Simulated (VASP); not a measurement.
# AlBH6 (P-1) in VASP: settings compared

Aim: see how the results for AlBH6 move with the level of theory and the settings. Levels: PBEsol, r2SCAN+rVV10. Tasks: single point.

All numbers are computed with VASP 6.6.1; they aren't measurements. Logs are shortened: lines on timing, memory, paths and dates and some standing lists are left out, and cuts for length are marked.

## (1) The cell of the first run

The typed cell holds 8 atoms: a = 4.004 Å, b = 4.005 Å, c = 4.256 Å, α = 61.92°, β = 90.01°, γ = 60.02°.

## (2) Single point, PBEsol

Contents of INCAR:

```
SYSTEM = AlBH6
PREC     = Accurate       ! precision mode
ENCUT    = 520            ! plane-wave cutoff, eV
EDIFF    = 1E-7           ! SCF threshold, eV
ISMEAR   = -1             ! smearing method
SIGMA    = 0.03           ! smearing width, eV
LREAL    = .False.        ! projectors in reciprocal space
LASPH    = .True.         ! aspherical terms in the spheres
NELM     = 60             ! most SCF steps
ALGO     = Normal         ! electronic algorithm
ISIF     = 2              ! what is computed and relaxed
LWAVE    = .False.        ! write WAVECAR
LCHARG   = .False.        ! write CHGCAR
GGA      = PS             ! functional
NBANDS   = 16             ! bands
```

Contents of KPOINTS:

```
Automatic mesh
0
Gamma
  6 6 6
  0 0 0
```

Contents of POSCAR:

```
AlBH6
1.0
    4.0032750215      0.0514448870     -0.0398450539
    1.9575395082      3.4928739951      0.0733098834
    0.0068867248      2.2167410878      3.6333540029
Al B H
1 1 6
Direct
    0.0000000000      0.0000000000      0.0000000000
    0.5000000000      0.0000000000      0.5000000000
    0.7140133668      0.8591259191      0.2771420886
    0.2859866332      0.1408740809      0.7228579114
    0.5731016343      0.5632266973      0.7227372790
    0.4268983657      0.4367733027      0.2772627210
    0.1362538071      0.1496567073      0.2772996569
    0.8637461929      0.8503432927      0.7227003431
```

Potentials or basis: VASP PAW PBE potentials, release 64 (Al, B, H).

Run with:

```bash
$ cat potpaw_PBE.64/Al/POTCAR potpaw_PBE.64/B/POTCAR potpaw_PBE.64/H/POTCAR > POTCAR
$ mpirun -np 1 vasp_std > vasp.out
```

OUTCAR:

```text
SYSTEM = AlBH6
   PREC = Accurate
   ENCUT = 520
   EDIFF = 1E-7
   ISMEAR = -1
   LREAL = .False.
   LASPH = .True.
   NELM = 60
   ISIF = 2
   GGA = PS

 ion  position               nearest neighbor table
   1  0.000  0.000  0.000-   3 1.74   4 1.74   5 1.74   6 1.74   8 1.74   7 1.74
   2  0.500  0.000  0.500-   7 1.40   8 1.40   5 1.40   6 1.40   3 1.40   4 1.40
   3  0.714  0.859  0.277-   2 1.40   1 1.74
   4  0.286  0.141  0.723-   2 1.40   1 1.74
   5  0.573  0.563  0.723-   2 1.40   1 1.74
   6  0.427  0.437  0.277-   2 1.40   1 1.74
   7  0.136  0.150  0.277-   2 1.40   1 1.74
   8  0.864  0.850  0.723-   2 1.40   1 1.74

  LATTYP: Found a triclinic cell.
 ALAT       =     7.0834108632
 B/A-ratio  =     0.5653611424
 C/A-ratio  =     0.6006975699
 COS(alpha) =     0.0000895797
 COS(beta)  =     0.3348560074
 COS(gamma) =     0.8479046842

  Lattice vectors:

 A1 = (  -3.9081922916,  -4.7690069024,   3.4867342361)
 A2 = (  -1.9575395082,  -3.4928739951,  -0.0733098834)
 A3 = (   2.0526222381,  -1.2246880203,   3.5201990656)

Analysis of symmetry for initial positions (statically):
=====================================================================
 Subroutine PRICEL returns:
 Original cell was already a primitive cell.

 Routine SETGRP: Setting up the symmetry group for a
 triclinic supercell.

 Subroutine GETGRP returns: Found  2 space group operations
 (whereof  2 operations were pure point group operations)
 out of a pool of  2 trial point group operations.

The static configuration has the point symmetry S_2 .

Analysis of symmetry for dynamics (positions and initial velocities):
=====================================================================
 Subroutine PRICEL returns:
 Original cell was already a primitive cell.

 Routine SETGRP: Setting up the symmetry group for a
 triclinic supercell.

 Subroutine GETGRP returns: Found  2 space group operations
 (whereof  2 operations were pure point group operations)
 out of a pool of  2 trial point group operations.

The dynamic configuration has the point symmetry S_2 .

 Subroutine INISYM returns: Found  2 space group operations
 (whereof  2 operations are pure point group operations),
 and found     1 'primitive' translations

----------------------------------------------------------------------------------------

                                     Primitive cell

  volume of cell :      49.6166

  direct lattice vectors                    reciprocal lattice vectors
     4.003275022  0.051444887 -0.039845054     0.252503122 -0.143337785  0.086973038
     1.957539508  3.492873995  0.073309883    -0.005547414  0.293159924 -0.178848922
     0.006886725  2.216741088  3.633354003     0.002880997 -0.007486973  0.279790199

  length of vectors
     4.003803829  4.004685257  4.256201333     0.303097108  0.343453711  0.279905181

  position of ions in fractional coordinates (direct lattice)
     0.000000000  0.000000000  0.000000000
     0.500000000  1.000000000  0.500000000
     0.714013367  0.859125919  0.277142089
     0.285986633  0.140874081  0.722857911
     0.573101634  0.563226697  0.722737279
     0.426898366  0.436773303  0.277262721
     0.136253807  0.149656707  0.277299657
     0.863746193  0.850343293  0.722700343

  ion indices of the primitive-cell ions
   primitive index   ion index
                 1           1
                 2           2
                 3           3
                 4           4
                 5           5
                 6           6
                 7           7
                 8           8

----------------------------------------------------------------------------------------

 KPOINTS: Automatic mesh

Automatic generation of k-mesh.
 Grid dimensions read from file:
 generate k-points for:    6    6    6

 Generating k-lattice:

  Cartesian coordinates                     Fractional coordinates (reciprocal lattice)
     0.042083854 -0.023889631  0.014495506     0.166666667 -0.000000000 -0.000000000
    -0.000924569  0.048859987 -0.029808154    -0.000000000  0.166666667 -0.000000000
     0.000480166 -0.001247829  0.046631700     0.000000000  0.000000000  0.166666667

  Length of vectors
     0.050516185  0.057242285  0.046650863

  Shift w.r.t. Gamma in fractional coordinates (k-lattice)
     0.000000000  0.000000000  0.000000000

 Subroutine IBZKPT returns following result:
 ===========================================

 Found    112 irreducible k-points:

 Following reciprocal coordinates:
            Coordinates               Weight
  0.000000  0.000000  0.000000      1.000000
  0.166667  0.000000  0.000000      2.000000
  0.333333  0.000000  0.000000      2.000000
  0.500000  0.000000  0.000000      1.000000
  0.000000  0.166667 -0.000000      2.000000
  0.166667  0.166667  0.000000      2.000000
[... 16 lines left out ...]
  0.333333  0.000000  0.166667      2.000000
  0.500000  0.000000  0.166667      2.000000
 [... further k-points ...]
[... 36 lines left out ...]
   IMIX   =      4    mixing-type and parameters
     AMIX     =   0.40;   BMIX     =  1.00
     AMIX_MAG =   1.60;   BMIX_MAG =  1.00
  volume/ion in A,a.u.               =       6.20        41.85
  Fermi-wavevector in a.u.,A,eV,Ry     =   1.019983  1.927489 14.155034  1.040366
  Thomas-Fermi vector in A             =   2.153527
   LORBIT       =      0    0 simple, 1 ext, 2 COOP (PROOUT), +10 PAW based schemes
   GGA     = PS    functional components
   LHFCALC =     F    Hartree Fock is set to
   AEXX    =    0.0000 exact exchange contribution
   IVDW    =     0    specifies the selected vdW correction
   LEPSILON=     F    determine dielectric tensor
   LRPA    =     F    only Hartree local field effects (RPA)
 non-spin polarized calculation
  energy-cutoff  :      520.00
  volume of cell :       49.62
 maximum number of plane-waves:      1370
 NGX is ok and might be reduce to    30

 number of electron      12.0000000 magnetization

 Free energy of the ion-electron system (eV)
  ---------------------------------------------------
  ext. energy  EPLUGINS =         0.00000000
  ---------------------------------------------------
  free energy    TOTEN  =       -28.73547951 eV

  energy without entropy =      -28.73489668  energy(sigma->0) =      -28.73518810

 E-fermi :   2.5436     XC(G=0):  -9.8367

 val. band max:        2.4428181278   @ k =   0.1667  -0.1667   0.1667
 cond. band min:       2.5679642263   @ k =   0.0000   0.0000   0.0000
 fundamental gap:      0.1251460985
 Fermi energy:         2.5436206258

 k-point     1 :       0.0000    0.0000    0.0000
  band No.  band energies     occupation
      1      -9.6298      2.00000
      2      -1.9887      2.00000
      3      -1.2764      2.00000
      4      -1.2726      2.00000
      5       2.4327      1.95168
      6       2.4364      1.94552
[... 8 lines left out ...]
     15      13.7715      0.00000
     16      19.6783      0.00000

 k-point     2 :       0.1667    0.0000    0.0000
  band No.  band energies     occupation
      1      -9.3219      2.00000
      2      -2.5117      2.00000
      3      -1.8462      2.00000
      4      -1.3969      2.00000
      5       1.8422      2.00000
      6       2.1827      1.99999
[... 8 lines left out ...]
     15      14.7782      0.00000
     16      17.5780      0.00000

 k-point     3 :       0.3333    0.0000    0.0000
  band No.  band energies     occupation
      1      -8.4484      2.00000
      2      -4.4920      2.00000
      3      -1.7895      2.00000
      4      -1.5432      2.00000
      5       1.0093      2.00000
      6       1.4944      2.00000
[... 8 lines left out ...]
     15      15.7790      0.00000
     16      16.7473      0.00000
[... 362 lines left out ...]
 k-point    23 :       0.3333    0.0000    0.1667
  band No.  band energies     occupation
      1      -7.9330      2.00000
      2      -4.9011      2.00000
      3      -2.9665      2.00000
      4      -1.6914      2.00000
      5       0.9368      2.00000
      6       1.8018      2.00000
[... 8 lines left out ...]
     15      16.0831      0.00000
     16      17.3768      0.00000

 k-point    24 :       0.5000    0.0000    0.1667
  band No.  band energies     occupation
      1      -7.5308      2.00000
      2      -5.4053      2.00000
      3      -2.5185      2.00000
      4      -2.0655      2.00000
      5       0.5416      2.00000
      6       1.4619      2.00000
[... 8 lines left out ...]
     15      15.4503      0.00000
     16      16.6586      0.00000

 [... further k-points ...]

------------------------ aborting loop because EDIFF is reached ----------------------------------------

  FORCE on cell =-STRESS in cart. coord.  units (eV):
  Direction    XX          YY          ZZ          XY          YZ          ZX
  --------------------------------------------------------------------------------------
  -------------------------------------------------------------------------------------
  Total       -0.0528048     -0.0581191     -0.0588956      0.0003087     -0.0032165     -0.0001355
  in kB       -1.7051301     -1.8767354     -1.9018069      0.0099674     -0.1038655     -0.0043767
  external PRESSURE =      -1.8278908 kB  Pullay stress =       0.0000000 kB

 VOLUME and BASIS-vectors are now :
 -----------------------------------------------------------------------------
  energy-cutoff  :      520.00
  volume of cell :       49.62
      direct lattice vectors                 reciprocal lattice vectors
     4.003275022  0.051444887 -0.039845054     0.252503122 -0.143337785  0.086973038
     1.957539508  3.492873995  0.073309883    -0.005547414  0.293159924 -0.178848922
     0.006886725  2.216741088  3.633354003     0.002880997 -0.007486973  0.279790199

 POSITION                                       TOTAL-FORCE (eV/Angst)
 -----------------------------------------------------------------------------------
      0.00000      0.00000      0.00000        -0.000000      0.000000      0.000000
      2.00508      1.13409      1.79675         0.000000      0.000000      0.000000
      4.54207      3.65190      1.04149         0.001749     -0.003888     -0.001659
      1.42563      2.10916      2.62533        -0.001749      0.003888      0.001659
      3.40180      3.59888      2.64442        -0.003320     -0.003921      0.002004
      2.56590      2.16218      1.02240         0.003320      0.003921     -0.002004
      0.84033      1.14444      1.01307        -0.004361      0.000166     -0.002077
      5.12737      4.61662      2.65375         0.004361     -0.000166      0.002077
 -----------------------------------------------------------------------------------
    total drift:                               -0.000000      0.000000      0.000000

  FREE ENERGIE OF THE ION-ELECTRON SYSTEM (eV)
  ---------------------------------------------------
  free  energy   TOTEN  =       -28.7354795090 eV

  energy  without entropy=      -28.7348966842  energy(sigma->0) =      -28.73518810
```

Wall time 97 s (1 thread of Intel Xeon 6975P-C (Granite Rapids), shared host); peak memory 0.22 GiB.

Results:

* Free energy: -28.7355 eV
* Pressure: -0.2 GPa
* Largest force: 0.006 eV/Å
* Band gap on the k mesh: 0.13 eV (least direct gap 0.13 eV)

Forces in eV/Å, atoms in the order of the input:
```
Al   0.000  0.000  0.000
B    0.000  0.000  0.000
H    0.002 -0.004 -0.002
H   -0.002  0.004  0.002
H   -0.003 -0.004  0.002
H    0.003  0.004 -0.002
H   -0.004  0.000 -0.002
H    0.004  0.000  0.002
```

Levels at points of the mesh, in eV from the valence-band top:
| k point | band 4 | band 5 | band 6 | band 7 | band 8 | band 9 |
| --- | --- | --- | --- | --- | --- | --- |
| (0.00, 0.00, 0.00) | -3.72 | -0.01 | -0.01 | 0.13 | 4.76 | 4.76 |
| (0.50, 0.00, 0.00) | -3.96 | -1.76 | -1.34 | 2.39 | 2.45 | 6.62 |
| (0.00, 0.50, 0.00) | -5.22 | -4.51 | -0.51 | 5.80 | 5.81 | 6.17 |
| (0.50, 0.50, 0.00) | -3.95 | -1.77 | -1.34 | 2.39 | 2.45 | 6.62 |
| (0.00, 0.00, 0.50) | -3.88 | -0.78 | -0.78 | 2.87 | 3.40 | 7.85 |
| (0.50, 0.00, 0.50) | -5.22 | -4.51 | -0.51 | 5.79 | 5.81 | 6.17 |
| (0.00, 0.50, 0.50) | -3.95 | -1.76 | -1.34 | 2.40 | 2.46 | 6.62 |
| (0.50, 0.50, 0.50) | -5.22 | -4.51 | -0.51 | 5.79 | 5.80 | 6.17 |

Caveat: the PAW data sets were made with another functional, which shifts forces and pressure a little.

## (3) Single point, PBEsol

Contents of INCAR:

```
  ALGO = Normal
  EDIFF = 1E-6
  ENCUT = 520
  GGA = PS
  ISIF = 2
  ISMEAR = -1
  LASPH = T
  LCHARG = T
  LELF = T
  LREAL = F
  LVHAR = T
  LWAVE = F
  NBANDS = 16
  NELM = 80
  PREC = Accurate
  SIGMA = 0.05
```

Contents of KPOINTS:

```
k-points
0
Gamma
  6 6 6
```

Contents of POSCAR:

```
AlBH6
1.0
    4.0044737686      0.0519257247     -0.0394126283
    1.9585613759      3.4921181282      0.0728708398
    0.0075793786      2.2153693453      3.6354846724
Al B H
1 1 6
Direct
   -0.0135727059     -0.0066123287      0.0018426904
    0.4864346523     -0.0066275635      0.5018412664
    0.7005653125      0.8524825412      0.2792163697
    0.2722994331      0.1342630362      0.7244797992
    0.5597272477      0.5565799482      0.7245079340
    0.4131202400      0.4301675962      0.2791880351
    0.1228982982      0.1427109147      0.2792307799
    0.8499567518      0.8440336386      0.7244827909
```

Potentials or basis: VASP PAW PBE potentials, release 64 (Al, B, H).

Run with:

```bash
$ cat potpaw_PBE.64/Al/POTCAR potpaw_PBE.64/B/POTCAR potpaw_PBE.64/H/POTCAR > POTCAR
$ mpirun -np 1 vasp_std > vasp.out
```

Run time: 1.8 min. Hardware: 1 thread of Intel Xeon 6975P-C (Granite Rapids), shared host; peak memory 0.22 GiB.

It converged, with:

* Free energy: -28.7360 eV
* Pressure: -0.2 GPa
* Largest force: 0.005 eV/Å
* Band gap on the k mesh: 0.12 eV

Forces in eV/Å, atoms in the order of the input:
```
Al   0.000  0.000  0.000
B    0.000  0.000  0.000
H    0.001 -0.004 -0.003
H   -0.002  0.004  0.003
H   -0.003 -0.003  0.002
H    0.003  0.003 -0.002
H   -0.004  0.001 -0.002
H    0.004 -0.001  0.002
```

Levels at points of the mesh, in eV from the valence-band top:
| k point | band 2 | band 3 | band 4 | band 5 | band 6 | band 7 | band 8 | band 9 | band 10 | band 11 |
| --- | --- | --- | --- | --- | --- | --- | --- | --- | --- | --- |
| (0.00, 0.00, 0.00) | -4.44 | -3.72 | -3.72 | -0.01 | 0.00 | 0.12 | 4.76 | 4.77 | 5.50 | 5.82 |
| (0.50, 0.00, 0.00) | -8.25 | -4.24 | -3.96 | -1.76 | -1.34 | 2.39 | 2.45 | 6.62 | 7.49 | 9.11 |
| (0.50, 0.50, 0.00) | -8.25 | -4.24 | -3.96 | -1.76 | -1.34 | 2.39 | 2.45 | 6.62 | 7.49 | 9.11 |
| (0.00, 0.50, 0.00) | -7.12 | -5.34 | -5.22 | -4.51 | -0.51 | 5.79 | 5.80 | 6.17 | 6.96 | 8.17 |
| (0.00, 0.00, 0.50) | -8.60 | -3.88 | -3.88 | -0.78 | -0.78 | 2.87 | 3.40 | 7.85 | 8.10 | 8.11 |
| (0.50, 0.00, 0.50) | -7.12 | -5.34 | -5.22 | -4.51 | -0.51 | 5.79 | 5.80 | 6.17 | 6.96 | 8.17 |
| (0.50, 0.50, 0.50) | -7.12 | -5.34 | -5.21 | -4.51 | -0.51 | 5.79 | 5.80 | 6.17 | 6.96 | 8.17 |
| (0.00, 0.50, 0.50) | -8.25 | -4.24 | -3.96 | -1.76 | -1.34 | 2.39 | 2.45 | 6.62 | 7.49 | 9.11 |

Caveat: the smearing spreads over this small gap; the PAW data sets were made with another functional, which shifts forces and pressure a little.

## (4) Single point, r2SCAN+rVV10

This run uses another cell than the first one, of 6.34 Å³/atom.

Contents of POSCAR:

```
AlBH6
1.0
    4.0497178324      0.0527646415     -0.0405867826
    1.9808720182      3.5331436159      0.0735388530
    0.0066569753      2.2427798184      3.6300757837
Al B H
1 1 6
Direct
    0.0000000000      0.0000000000      0.0000000000
    0.5000000000      0.0000000000      0.5000000000
    0.7179222009      0.8747162690      0.2769079945
    0.2820777991      0.1252837310      0.7230920055
    0.5927617444      0.5588143236      0.7231286820
    0.4072382556      0.4411856764      0.2768713180
    0.1515546408      0.1304010248      0.2770440578
    0.8484453592      0.8695989752      0.7229559422
```

Contents of INCAR.step1:

```
SYSTEM = AlBH6
PREC = Accurate ; ENCUT = 520
ISMEAR = -1 ; SIGMA = 0.03
LREAL = .False. ; LASPH = .True.
NELM = 100 ; NBANDS = 16
GGA = PE ; ALGO = Normal
EDIFF = 1E-4 ; LWAVE = .True.
LCHARG = .False.
```

Contents of INCAR.step2:

```
SYSTEM = AlBH6
PREC = Accurate ; ENCUT = 520
EDIFF = 1E-6 ; ISMEAR = -1
SIGMA = 0.03 ; LREAL = .False.
LASPH = .True. ; NELM = 100
ALGO = Normal ; ISIF = 2
LWAVE = .False. ; LCHARG = .False.
METAGGA = R2SCAN ; LMIXTAU = .True.
LUSE_VDW = .True. ; IVDW_NL = 2
BPARAM = 11.95 ; CPARAM = 0.0093
NBANDS = 16 ; ISTART = 1
```

Contents of KPOINTS:

```
regular mesh
0
Gamma
  8 8 6
  0 0 0
```

Run with:

```bash
$ cat potpaw_PBE.64/Al/POTCAR potpaw_PBE.64/B/POTCAR potpaw_PBE.64/H/POTCAR > POTCAR
$ cp INCAR.step1 INCAR
$ mpirun -np 1 vasp_std > vasp.out
$ cp INCAR.step2 INCAR
$ mpirun -np 1 vasp_std > vasp.out
```

Run time: 8.9 min. Hardware: 1 thread of Intel Xeon 6975P-C (Granite Rapids), shared host; peak memory 0.39 GiB.

Results (log left out):

| Quantity | Value |
| --- | --- |
| Free energy | -32.3781 eV |
| Pressure | -0.4 GPa |
| Largest force | 0.012 eV/Å |
| Band gap on the k mesh | 0.33 eV (least direct gap 0.38 eV) |

Forces on the atoms (eV/Å):
```
Al   0.000  0.000  0.000
B    0.000  0.000  0.000
H    0.009 -0.002 -0.007
H   -0.009  0.002  0.007
H    0.001 -0.008  0.006
H   -0.001  0.008 -0.006
H   -0.006 -0.006 -0.007
H    0.006  0.006  0.007
```

Levels at points of the mesh, in eV from the valence-band top:
| k point | band 2 | band 3 | band 4 | band 5 | band 6 | band 7 | band 8 | band 9 | band 10 | band 11 |
| --- | --- | --- | --- | --- | --- | --- | --- | --- | --- | --- |
| (0.00, 0.00, 0.00) | -4.66 | -4.09 | -4.09 | -0.05 | -0.05 | 0.33 | 5.32 | 5.33 | 6.27 | 6.33 |
| (0.50, 0.00, 0.00) | -8.44 | -4.48 | -4.16 | -1.87 | -1.39 | 2.84 | 2.95 | 7.47 | 8.47 | 9.76 |
| (0.00, 0.50, 0.00) | -7.16 | -5.56 | -5.45 | -4.73 | -0.23 | 6.24 | 6.42 | 6.74 | 7.53 | 8.45 |
| (0.50, 0.50, 0.00) | -8.44 | -4.47 | -4.16 | -1.87 | -1.39 | 2.84 | 2.95 | 7.47 | 8.47 | 9.76 |
| (0.00, 0.00, 0.50) | -8.72 | -4.14 | -4.13 | -1.06 | -1.05 | 3.24 | 3.82 | 8.66 | 8.90 | 8.91 |
| (0.50, 0.00, 0.50) | -7.16 | -5.56 | -5.46 | -4.73 | -0.23 | 6.24 | 6.42 | 6.74 | 7.52 | 8.45 |
| (0.00, 0.50, 0.50) | -8.44 | -4.47 | -4.16 | -1.86 | -1.39 | 2.84 | 2.95 | 7.47 | 8.47 | 9.76 |
| (0.50, 0.50, 0.50) | -7.16 | -5.56 | -5.45 | -4.73 | -0.23 | 6.24 | 6.42 | 6.74 | 7.52 | 8.45 |

Caveat: the PAW data sets were made with another functional, which shifts forces and pressure a little. A k mesh can miss the band edges.

## (5) Summary

```csv
level,cell,k mesh,smearing,gap on the mesh (eV),pressure (GPa),largest force (eV/Å)
PBEsol,"a = 4.004, b = 4.005, c = 4.256 Å, angles 61.9, 90.0, 60.0°, 8 atoms, atomic positions A",6 × 6 × 6,fermi-dirac 0.03 eV,0.13,-0.2,0.01
PBEsol,"a = 4.005, b = 4.005, c = 4.257 Å, angles 62.0, 90.0, 60.0°, 8 atoms, atomic positions B",6 × 6 × 6,fermi-dirac 0.05 eV,0.12,-0.2,0.01
r2SCAN+rVV10,"a = 4.050, b = 4.051, c = 4.267 Å, angles 61.7, 90.0, 60.0°, 8 atoms, atomic positions C",8 × 8 × 6,fermi-dirac 0.03 eV,0.33,-0.4,0.01
```

Alike in all rows: task single point; potentials or basis VASP PAW PBE potentials, release 64 (Al, B, H); no spin polarisation; cutoff (eV) 520.

Caveats: the PAW data sets were made with another functional, which shifts forces and pressure a little; the smearing spreads over this small gap (at least some runs).

Total energies depend on the potentials used, so only differences within one code and one set of settings carry meaning.

The gap in the log of VASP goes by the Fermi energy; the results here count the filled bands.